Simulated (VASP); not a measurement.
# K (Fm-3m) in VASP: notebook

Runs on K. Level: PBEsol. Tasks: single point, relaxation of cell and atoms.

Everything below comes from runs of VASP 6.6.1. Logs are shortened: lines on timing, memory, paths and dates and some standing lists are left out, and cuts for length are marked.

### 1 The cell of the first run

The structure is cubic, space group Fm-3m (No. 225). The conventional cell has a = 6.580 Å, b = 6.580 Å, c = 6.580 Å, α = 90.00°, β = 90.00°, γ = 90.00°.

This isn't the form of K at room conditions, which is bcc.

### 2 Single point, PBEsol

Input file INCAR:

```
SYSTEM = K
PREC = Accurate
ENCUT = 500
EDIFF = 1E-6
ISMEAR = -1
SIGMA = 0.1
LREAL = .False.
LASPH = .True.
NELM = 120
ALGO = Normal
ISIF = 2
LWAVE = .False.
LCHARG = .False.
GGA = PS
NBANDS = 10
GGA_COMPAT = .False.
```

Input file KPOINTS:

```
regular mesh
0
Gamma
  6 6 6
  0 0 0
```

Input file POSCAR:

```
K
1.0
    0.0000000000      3.2900000000      3.2900000000
    3.2900000000      0.0000000000      3.2900000000
    3.2900000000      3.2900000000      0.0000000000
K
1
Direct
    0.0000000000      0.0000000000      0.0000000000
```

Potentials or basis: VASP PAW PBE potentials, release 64 (K_sv).

The run is started by

```
$ cat potpaw_PBE.64/K_sv/POTCAR > POTCAR
$ mpirun -np 1 vasp_std > vasp.out
```

OUTCAR:

```text
SYSTEM = K
   PREC = Accurate
   ENCUT = 500
   EDIFF = 1E-6
   ISMEAR = -1
   LREAL = .False.
   LASPH = .True.
   NELM = 120
   ISIF = 2
   GGA = PS

 ion  position               nearest neighbor table
   1  0.000  0.000  0.000-

  LATTYP: Found a face centered cubic cell.
 ALAT       =     6.5800000000

  Lattice vectors:

 A1 = (   0.0000000000,   3.2900000000,   3.2900000000)
 A2 = (   3.2900000000,   0.0000000000,   3.2900000000)
 A3 = (   3.2900000000,   3.2900000000,   0.0000000000)

Analysis of symmetry for initial positions (statically):
=====================================================================
 Subroutine PRICEL returns:
 Original cell was already a primitive cell.

 Routine SETGRP: Setting up the symmetry group for a
 face centered cubic supercell.

 Subroutine GETGRP returns: Found 48 space group operations
 (whereof 48 operations were pure point group operations)
 out of a pool of 48 trial point group operations.

The static configuration has the point symmetry O_h .

Analysis of symmetry for dynamics (positions and initial velocities):
=====================================================================
 Subroutine PRICEL returns:
 Original cell was already a primitive cell.

 Routine SETGRP: Setting up the symmetry group for a
 face centered cubic supercell.

 Subroutine GETGRP returns: Found 48 space group operations
 (whereof 48 operations were pure point group operations)
 out of a pool of 48 trial point group operations.

The dynamic configuration has the point symmetry O_h .

 Subroutine INISYM returns: Found 48 space group operations
 (whereof 48 operations are pure point group operations),
 and found     1 'primitive' translations

----------------------------------------------------------------------------------------

                                     Primitive cell

  volume of cell :      71.2226

  direct lattice vectors                    reciprocal lattice vectors
     0.000000000  3.290000000  3.290000000    -0.151975684  0.151975684  0.151975684
     3.290000000  0.000000000  3.290000000     0.151975684 -0.151975684  0.151975684
     3.290000000  3.290000000  0.000000000     0.151975684  0.151975684 -0.151975684

  length of vectors
     4.652762620  4.652762620  4.652762620     0.263229606  0.263229606  0.263229606

  position of ions in fractional coordinates (direct lattice)
     0.000000000  0.000000000  0.000000000

  ion indices of the primitive-cell ions
[... 69 lines left out ...]
   IBRION =     -1    ionic relax: 0-MD 1-quasi-New 2-CG
   NFREE  =      0    steps in history (QN), initial steepest desc. (CG)
   ISIF   =      2    stress and relaxation
   ISYM   =      2    0-nonsym 1-usesym 2-fastsym
   POTIM  = 0.5000    time-step for ionic-motion
   TEBEG  =    0.0;   TEEND  =   0.0 temperature during run
   PSTRESS=    0.0 pullay stress
   NELECT =       9.0000    total number of electrons
   NUPDOWN=      -1.0000    fix difference up-down
   EMIN   =  10.00;   EMAX   =-10.00  energy-range for DOS
   EFERMI =   0.00;   METHOD = LEGACY
   ISMEAR =    -1;   SIGMA  =   0.10  broadening in eV -4-tet -1-fermi 0-gaus
   EFERMI_NEDOS =   21; number of points for ismear=-14 and -15
   IALGO  =     38    algorithm
   IMIX   =      4    mixing-type and parameters
     AMIX     =   0.40;   BMIX     =  1.00
     AMIX_MAG =   1.60;   BMIX_MAG =  1.00
  volume/ion in A,a.u.               =      71.22       480.63
  Fermi-wavevector in a.u.,A,eV,Ry     =   0.821517  1.552442  9.182433  0.674890
  Thomas-Fermi vector in A             =   1.932690
   LORBIT       =      0    0 simple, 1 ext, 2 COOP (PROOUT), +10 PAW based schemes
   GGA     = PS    functional components
   LHFCALC =     F    Hartree Fock is set to
   AEXX    =    0.0000 exact exchange contribution
   IVDW    =     0    specifies the selected vdW correction
   LEPSILON=     F    determine dielectric tensor
   LRPA    =     F    only Hartree local field effects (RPA)
 non-spin polarized calculation
  energy-cutoff  :      500.00
  volume of cell :       71.22
 maximum number of plane-waves:      1821
 NGX is ok and might be reduce to    36

 number of electron       9.0000000 magnetization

 Free energy of the ion-electron system (eV)
  ---------------------------------------------------
  ext. energy  EPLUGINS =         0.00000000
  ---------------------------------------------------
  free energy    TOTEN  =        -1.13966548 eV

  energy without entropy =       -1.11205403  energy(sigma->0) =       -1.12585975

 E-fermi :  -0.1360     XC(G=0):  -5.7767

 val. band max:       -0.2639643191   @ k =   0.5000   0.3333   0.1667
 cond. band min:       0.0899022022   @ k =   0.5000   0.1667   0.0000
 fundamental gap:      0.3538665212
 Fermi energy:        -0.1360195936

 k-point     1 :       0.0000    0.0000    0.0000
  band No.  band energies     occupation
      1     -32.0659      2.00000
      2     -15.5744      2.00000
      3     -15.5744      2.00000
      4     -15.5744      2.00000
      5      -2.3033      2.00000
      6       4.1456      0.00000
      7       4.1456      0.00000
      8       4.1456      0.00000
      9       5.4314      0.00000
     10       5.4314      0.00000
[... 183 lines left out ...]
 k-point    16 :      -0.3333    0.5000    0.1667
  band No.  band energies     occupation
      1     -32.0600      2.00000
      2     -15.6349      2.00000
      3     -15.6130      2.00000
      4     -15.6026      2.00000
      5       1.1509      0.00001
      6       1.4648      0.00000
      7       1.8899      0.00000
      8       3.3467      0.00000
      9       5.5547      0.00000
     10       6.0820      0.00000

------------------------ aborting loop because EDIFF is reached ----------------------------------------

  FORCE on cell =-STRESS in cart. coord.  units (eV):
  Direction    XX          YY          ZZ          XY          YZ          ZX
  --------------------------------------------------------------------------------------
  -------------------------------------------------------------------------------------
  Total        0.0028738      0.0028738      0.0028738     -0.0000000     -0.0000000      0.0000000
  in kB        0.0646468      0.0646468      0.0646468     -0.0000000     -0.0000000      0.0000000
  external PRESSURE =       0.0646468 kB  Pullay stress =       0.0000000 kB

 VOLUME and BASIS-vectors are now :
 -----------------------------------------------------------------------------
  energy-cutoff  :      500.00
  volume of cell :       71.22
      direct lattice vectors                 reciprocal lattice vectors
     0.000000000  3.290000000  3.290000000    -0.151975684  0.151975684  0.151975684
     3.290000000  0.000000000  3.290000000     0.151975684 -0.151975684  0.151975684
     3.290000000  3.290000000  0.000000000     0.151975684  0.151975684 -0.151975684

 POSITION                                       TOTAL-FORCE (eV/Angst)
 -----------------------------------------------------------------------------------
      0.00000      0.00000      0.00000         0.000000      0.000000      0.000000
 -----------------------------------------------------------------------------------
    total drift:                               -0.000000      0.000000      0.000000

  FREE ENERGIE OF THE ION-ELECTRON SYSTEM (eV)
  ---------------------------------------------------
  free  energy   TOTEN  =        -1.1396654789 eV

  energy  without entropy=       -1.1120540265  energy(sigma->0) =       -1.12585975
```

Wall time 21 s (1 thread of Intel Xeon 8259CL, shared host); peak memory 0.19 GiB.

What came out:

- Free energy: -1.1397 eV
- Pressure: 0.0 GPa
- Band gap on the k mesh: zero (an odd number of electrons rules out a gap without spin polarisation)

Caveat: the PAW data sets were made with another functional, which shifts forces and pressure a little.

### 3 Relaxation of cell and atoms, PBEsol

Input file INCAR:

```
SYSTEM = K
  ALGO = Normal
  EDIFF = 1E-7
  EDIFFG = -0.03
  ENCUT = 500
  GGA = PS
  GGA_COMPAT = .FALSE.
  IBRION = 2
  ISIF = 3
  ISMEAR = -1
  LASPH = .TRUE.
  LCHARG = .FALSE.
  LREAL = .FALSE.
  LWAVE = .FALSE.
  NELM = 120
  NELMIN = 4
  NSW = 60
  PREC = Accurate
  SIGMA = 0.1
```

Input file KPOINTS:

```
k-points
0
G
  6 6 6
  0 0 0
```

POSCAR is that of step 2.

Potentials or basis: VASP PAW PBE potentials, release 64 (K_sv).

The run is started by

```
$ cat potpaw_PBE.64/K_sv/POTCAR > POTCAR
$ mpirun -np 1 vasp_std > vasp.out
```

Wall time 19 s (1 thread of Intel Xeon 8259CL, shared host); peak memory 0.19 GiB.

It converged, with:

- Free energy: -1.1397 eV
- Pressure after relaxing: 0.0 GPa
- Band gap on the k mesh: zero (an odd number of electrons rules out a gap without spin polarisation)

Final structure:
```
CELL_PARAMETERS angstrom
0.00000 3.29000 3.29000
3.29000 0.00000 3.29000
3.29000 3.29000 0.00000
ATOMIC_POSITIONS crystal
K 0.00000 0.00000 0.00000
```

Levels at points of the mesh, in eV from the Fermi level:
```
           k point  band 2  band 3  band 4  band 5  band 6  band 7  band 8
(0.00, 0.00, 0.00)  -15.44  -15.44  -15.44   -2.17    4.28    4.28    4.28
(0.50, 0.00, 0.00)  -15.51  -15.45  -15.45    0.36    0.60    4.06    4.06
(0.50, 0.50, 0.00)  -15.51  -15.47  -15.47    0.94    1.45    2.37    5.07
```

Caveat: the PAW data sets were made with another functional, which shifts forces and pressure a little.

The gap in the log of VASP goes by the Fermi energy; the results here count the filled bands.